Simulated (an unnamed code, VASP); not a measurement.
# One calculation of Rh, two programs

POSCAR

```
Rh
1.0
    2.6490496710      0.0000000000      0.0000000000
   -1.3245248355      2.2941443109      0.0000000000
    0.0000000000      0.0000000000      4.5613436700
Rh
2
Direct
    0.6666666667      0.3333333333      0.7500000000
    0.3333333333      0.6666666667      0.2500000000
```

INCAR.step1

```
PREC     = Accurate       # precision mode
ENCUT    = 520            # plane-wave cutoff, eV
ISMEAR   = 0              # smearing method
SIGMA    = 0.15           # smearing width, eV
LREAL    = False          # projectors in reciprocal space
LASPH    = True           # aspherical terms in the spheres
NELM     = 100            # most SCF steps
NBANDS   = 22             # bands
GGA      = PE             # functional
ALGO     = Normal         # electronic algorithm
EDIFF    = 1E-4           # SCF threshold, eV
LWAVE    = True           # write WAVECAR
LCHARG   = False          # write CHGCAR
```

Contents of INCAR.step2:

```
PREC     = Accurate       # precision mode
ENCUT    = 520            # plane-wave cutoff, eV
EDIFF    = 1E-6           # SCF threshold, eV
ISMEAR   = 0              # smearing method
SIGMA    = 0.15           # smearing width, eV
LREAL    = False          # projectors in reciprocal space
LASPH    = True           # aspherical terms in the spheres
NELM     = 100            # most SCF steps
ALGO     = Normal         # electronic algorithm
ISIF     = 2              # what is computed and relaxed
LWAVE    = False          # write WAVECAR
LCHARG   = False          # write CHGCAR
METAGGA  = R2SCAN         # meta-GGA
LMIXTAU  = True         
NBANDS   = 22             # bands
ISTART   = 1
```

KPOINTS

```
regular mesh
0
Gamma
  18 18 12
```

Input for the unnamed code:

```yaml
crystal:
  lattice:
    - [2.649049671, 0.0, 0.0]
    - [-1.3245248355, 2.2941443109, 0.0]
    - [0.0, 0.0, 4.56134367]
  atoms:
    - { symbol: Rh, position: [0.6666666667, 0.3333333333, 0.75] }
    - { symbol: Rh, position: [0.3333333333, 0.6666666667, 0.25] }
basis:
  ecutwfc: 500
kpoints:
  mp_grid: { grid: [18, 18, 12] }
hamiltonian:
  xc: r2scan
scf:
  occupations: { method: gaussian, width: 0.15 }
output:
  forces: true
  stress: true
  eigenvalues: true
```

Change from the starting cell: strain -0.030 along x and y, +0.030 along z, atoms carried along.

Alike in both runs: task single point; functional r2SCAN; k mesh 18 × 18 × 12; occupations gaussian, width 0.15 eV; no spin polarisation.

|  | VASP | unnamed code |
| --- | --- | --- |
| version | VASP 6.6.1 | unnamed code |
| potentials or method | VASP PAW PBE potentials, release 64 (Rh_pv) | scalar-relativistic, plane waves, PAW |
| plane-wave cutoff (eV) | 520 | 500 |
| valence electrons in the cell | 30 | 34 |

VASP gave:

* gap on the k mesh at the Fermi level (eV): none
* pressure (GPa): 0.4
* traceless stress, the component that is largest in VASP (GPa): -11.36

Question: Which values does the unnamed code return?

Answer: gap on the k mesh at the Fermi level (eV): none; pressure (GPa): -0.8; traceless stress, the component that is largest in VASP (GPa): -11.14.

VASP's potentials were made for PBE, not for r2SCAN. A gap of «none» marks a metal or a gap that the smearing closes. VASP's potentials hold 30 valence electrons a cell and the unnamed code's 34, so a difference there can come from the potentials and not from the codes.

Run times:

|  | unnamed code | VASP |
| --- | --- | --- |
| wall time | 36 s | not given |
| run on | 1 thread | 1 core |
| processor | Intel Xeon at 2.5 GHz (Skylake/Cascade Lake) | Intel Xeon 6975P-C (Granite Rapids) |
| launch command | `dft run input.yaml --threads 1 --pin off --max-ram 2560MiB --backend cpu --events-out ev --progress --plain --runs-dir out` | `mpirun -np 1 vasp_std > vasp.out` |

Each time is that of a single run on a host shared with other jobs, which can slow it. A run may also have computed things that aren't shown. The unnamed code was a development build. These times show the scale of the cost.
